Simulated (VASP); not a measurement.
# GaN in VASP: relaxation of the atoms with PBE

Aim: the relaxation of the atoms of GaN with PBE.

All numbers are computed with VASP 6.6.1; they aren't measurements. Logs are shortened: lines on timing, memory, paths and dates and some standing lists are left out, and cuts for length are marked.

### 1 The cell of the first run

The cell holds a slab with vacuum, 4 atoms: a = 3.216 Å, b = 4.548 Å, c = 17.608 Å, α = 90.00°, β = 90.00°, γ = 90.00°.

### 2 Relaxation of the atoms, PBE

INCAR

```
PREC = Accurate
ENCUT = 520
EDIFF = 1E-7
ISMEAR = -1
SIGMA = 0.02
LREAL = False
LASPH = True
NELM = 60
ALGO = Normal
ISIF = 2
LWAVE = False
LCHARG = False
LDIPOL = True
IDIPOL = 3
DIPOL = 0.5 0.5 0.500
GGA = PE
IBRION = 2
NSW = 60
EDIFFG = -0.01
```

KPOINTS

```
Automatic mesh
0
Gamma
  8 6 1
```

POSCAR

```
GaN
1.0
    3.2162655414      0.0000000000      0.0000000000
    0.0000000000      4.5484863488      0.0000000000
    0.0000000000      0.0000000000     17.6081000000
Ga N
2 2
Direct
    0.0000000000      0.8750000000      0.4543354260
    0.5000000000      0.3750000000      0.5456645740
    0.5000000000      0.6250000000      0.4543354260
    0.0000000000      0.1250000000      0.5456645740
```

Potentials or basis: VASP PAW PBE potentials, release 64 (Ga_d, N).

On the command line:

```bash
cat potpaw_PBE.64/Ga_d/POTCAR potpaw_PBE.64/N/POTCAR > POTCAR
mpirun -np 1 vasp_std > vasp.out
```

OUTCAR:

```text
PREC = Accurate
   ENCUT = 520
   EDIFF = 1E-7
   ISMEAR = -1
   LREAL = False
   LASPH = True
   NELM = 60
   ISIF = 2
   GGA = PE
   IBRION = 2
   NSW = 60
   EDIFFG = -0.01

 ion  position               nearest neighbor table
   1  0.000  0.875  0.454-   3 1.97   3 1.97   4 1.97
   2  0.500  0.375  0.546-   4 1.97   4 1.97   3 1.97
   3  0.500  0.625  0.454-   1 1.97   1 1.97   2 1.97
   4  0.000  0.125  0.546-   2 1.97   2 1.97   1 1.97

  LATTYP: Found a simple orthorhombic cell.
 ALAT       =     3.2162655414
 B/A-ratio  =     1.4142135624
 C/A-ratio  =     5.4747034327

  Lattice vectors:

 A1 = (   3.2162655414,   0.0000000000,   0.0000000000)
 A2 = (   0.0000000000,   4.5484863488,   0.0000000000)
 A3 = (   0.0000000000,   0.0000000000,  17.6081000000)

Analysis of symmetry for initial positions (statically):
=====================================================================
 Subroutine PRICEL returns:
 Original cell was already a primitive cell.

 Routine SETGRP: Setting up the symmetry group for a
 simple orthorhombic supercell.

 Subroutine GETGRP returns: Found  4 space group operations
 (whereof  2 operations were pure point group operations)
 out of a pool of  8 trial point group operations.

The static configuration has the point symmetry C_1h.
 The point group associated with its full space group is C_2v.

Analysis of symmetry for dynamics (positions and initial velocities):
=====================================================================
 Subroutine PRICEL returns:
 Original cell was already a primitive cell.

 Routine SETGRP: Setting up the symmetry group for a
 simple orthorhombic supercell.

 Subroutine GETGRP returns: Found  4 space group operations
 (whereof  2 operations were pure point group operations)
 out of a pool of  8 trial point group operations.

The dynamic configuration has the point symmetry C_1h.
 The point group associated with its full space group is C_2v.

 Subroutine INISYM returns: Found  4 space group operations
 (whereof  2 operations are pure point group operations),
 and found     1 'primitive' translations

----------------------------------------------------------------------------------------

                                     Primitive cell

  volume of cell :     257.5914
[... 118 lines left out ...]
   LRPA    =     F    only Hartree local field effects (RPA)
 conjugate gradient relaxation of ions
 non-spin polarized calculation
  energy-cutoff  :      520.00
  volume of cell :      257.59
 maximum number of plane-waves:      6988
 NGX is ok and might be reduce to    24
   NGX = 11   NGY = 17   NGZ = 65

--------------------------------------- Ionic step        1  -------------------------------------------

 number of electron      36.0000025 magnetization

 Free energy of the ion-electron system (eV)
  ---------------------------------------------------
  ext. energy  EPLUGINS =         0.00000000
  ---------------------------------------------------
  free energy    TOTEN  =       -20.84326831 eV

  energy without entropy =      -20.84326831  energy(sigma->0) =      -20.84326831

------------------------ aborting loop because EDIFF is reached ----------------------------------------

  FORCE on cell =-STRESS in cart. coord.  units (eV):
  Direction    XX          YY          ZZ          XY          YZ          ZX
  --------------------------------------------------------------------------------------
  -------------------------------------------------------------------------------------
  Total       -2.3098170     -4.3843258     -2.7551720      0.0000000      0.0000000      0.0000000
  in kB      -14.3666946    -27.2698099    -17.1367321      0.0000000      0.0000000      0.0000000
  external PRESSURE =     -19.5910789 kB  Pullay stress =       0.0000000 kB
[... 95 lines left out ...]
  FREE ENERGIE OF THE ION-ELECTRON SYSTEM (eV)
  ---------------------------------------------------
  free  energy   TOTEN  =       -21.6323388386 eV

  energy  without entropy=      -21.6323388386  energy(sigma->0) =      -21.63233884

[... ionic steps 4 to 9 ...]

--------------------------------------- Ionic step       10  -------------------------------------------

 number of electron      35.9999989 magnetization

------------------------ aborting loop because EDIFF is reached ----------------------------------------
[... 65 lines left out ...]
  FREE ENERGIE OF THE ION-ELECTRON SYSTEM (eV)
  ---------------------------------------------------
  free  energy   TOTEN  =       -21.9375277791 eV

  energy  without entropy=      -21.9375277791  energy(sigma->0) =      -21.93752778

 dipolmoment           0.000000      0.000000      0.000000 electrons x Angstroem

--------------------------------------- Ionic step       12  -------------------------------------------

 number of electron      35.9999989 magnetization

 dipolmoment           0.000000      0.000000     -0.000000 electrons x Angstroem

 Free energy of the ion-electron system (eV)
  ---------------------------------------------------
  ext. energy  EPLUGINS =         0.00000000
  ---------------------------------------------------
  free energy    TOTEN  =       -21.93753993 eV

  energy without entropy =      -21.93753993  energy(sigma->0) =      -21.93753993

 E-fermi :  -3.5287     XC(G=0):  -2.8520

 val. band max:       -4.0289587492   @ k =   0.1250   0.3333   0.0000
 cond. band min:      -1.8387350080   @ k =   0.0000   0.0000   0.0000
 fundamental gap:      2.1902237412
 Fermi energy:        -3.5287289868

 k-point     1 :       0.0000    0.0000    0.0000
  band No.  band energies     occupation
      1     -19.5487      2.00000
      2     -18.8914      2.00000
      3     -17.5860      2.00000
      4     -17.4988      2.00000
      5     -17.3694      2.00000
      6     -17.3092      2.00000
[... 489 lines left out ...]
     21       2.9619      0.00000
     22       2.9619      0.00000

------------------------ aborting loop because EDIFF is reached ----------------------------------------

 vacuum level on the upper side and lower side of the slab       (xc-potential included)        -0.008        -0.008

  FORCE on cell =-STRESS in cart. coord.  units (eV):
  Direction    XX          YY          ZZ          XY          YZ          ZX
  --------------------------------------------------------------------------------------
  -------------------------------------------------------------------------------------
  Total        3.2145312      4.5807933     -0.0322399      0.0000000      0.0000000      0.0000000
  in kB       19.9938736     28.4918069     -0.2005273      0.0000000      0.0000000      0.0000000
  external PRESSURE =      16.0950511 kB  Pullay stress =       0.0000000 kB
[... 19 lines left out ...]
  FREE ENERGIE OF THE ION-ELECTRON SYSTEM (eV)
  ---------------------------------------------------
  free  energy   TOTEN  =       -21.9375399327 eV

  energy  without entropy=      -21.9375399327  energy(sigma->0) =      -21.93753993

 reached required accuracy - stopping structural energy minimisation

 vacuum level on the upper side and lower side of the slab         1.972         1.972
```

CONTCAR:

```text
GaN
   1.00000000000000
     3.2162655413999999    0.0000000000000000    0.0000000000000000
     0.0000000000000000    4.5484863488000000    0.0000000000000000
     0.0000000000000000    0.0000000000000000   17.6081000000000003
  Ga              N
     2     2
Direct
     0.0000000000000000    0.8409507937639894    0.4771390263482003
     0.5000000000000000    0.3409507937639895    0.5228609736517996
     0.5000000000000000    0.6590492062360106    0.4553361201584373
     0.0000000000000000    0.1590492062360106    0.5446638798415625

  0.00000000E+00  0.00000000E+00  0.00000000E+00
  0.00000000E+00  0.00000000E+00  0.00000000E+00
  0.00000000E+00  0.00000000E+00  0.00000000E+00
  0.00000000E+00  0.00000000E+00  0.00000000E+00
```

Run time: 20 min. Hardware: 1 thread of AMD EPYC (Zen 3), shared host; peak memory 0.38 GiB.

What came out:

* Free energy: -21.9375 eV
* Energy gained by relaxing: 273.6 meV/atom
* Ionic steps: 12
* Largest force after relaxing: 0.008 eV/Å
* Band gap on the k mesh: 2.19 eV (least direct gap 2.49 eV)

Forces on the atoms (eV/Å):
```
Ga   0.000  0.008  0.000
Ga   0.000  0.008  0.000
N    0.000 -0.008  0.002
N    0.000 -0.008 -0.002
```

The path:
```
step  energy change (eV)  largest force (eV/Å)  pressure (GPa)
   1              0.0000                2.3386           -1.96
   2             -0.5759                1.5867           -0.91
   3             -0.7891                1.4074            0.27
   4             -1.0198                0.6476            0.74
   5             -1.0607                0.4401            1.17
   6             -1.0910                0.1167            1.50
   7             -1.0940                0.0435            1.63
   8             -1.0940                0.0495            1.64
   9             -1.0942                0.0309            1.65
  10             -1.0942                0.0233            1.65
  11             -1.0943                0.0109            1.63
  12             -1.0943                0.0079            1.61
```

Final structure:
```
Ga N
1.0
     3.21627    0.00000    0.00000
     0.00000    4.54849    0.00000
     0.00000    0.00000   17.60810
Ga N
2 2
Direct
  0.00000 0.84095 0.47714
  0.50000 0.34095 0.52286
  0.50000 0.65905 0.45534
  0.00000 0.15905 0.54466
```
